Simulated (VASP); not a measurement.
Input of a VASP 6.6.1 run:

INCAR

```
SYSTEM = NaF
PREC = Accurate ; ENCUT = 520
EDIFF = 1E-6 ; ISMEAR = -1
SIGMA = 0.02 ; LREAL = .FALSE.
LASPH = .TRUE. ; NELM = 80
ALGO = Normal ; ISIF = 2
LWAVE = .FALSE. ; LCHARG = .FALSE.
GGA = PS ; NBANDS = 22
```

The input KPOINTS:

```
regular mesh
0
G
  6 6 6
  0 0 0
```

POSCAR

```
NaF
1.0
    3.8929603667      0.0000000000      0.0000000000
   -1.9464801833      3.3714025735      0.0000000000
    0.0000000000      0.0000000000      4.5844232122
Na F
2 2
Direct
    0.3333333333      0.6666666667      0.2500000000
    0.6666666667      0.3333333333      0.7500000000
    0.6666666667      0.3333333333      0.2500000000
    0.3333333333      0.6666666667      0.7500000000
```

Potentials or basis: VASP PAW PBE potentials, release 64 (Na_pv, F).

The run is started by

```bash
$ cat potpaw_PBE.64/Na_pv/POTCAR potpaw_PBE.64/F/POTCAR > POTCAR
$ mpirun -np 1 vasp_std > vasp.out
```

Problem. Predict the pressure.

Solution. 0.0 GPa.

Problem. Predict the band gap on the k mesh.

Solution. 5.55 eV.

Caveat: the PAW data sets were made with another functional, which shifts forces and pressure a little. A k mesh can miss the band edges.

Timing: the PBEsol single point behind this (4 atoms in its input) took 24 s on one MPI rank of Intel Xeon Platinum 8488C (Sapphire Rapids). The host was shared with other jobs.
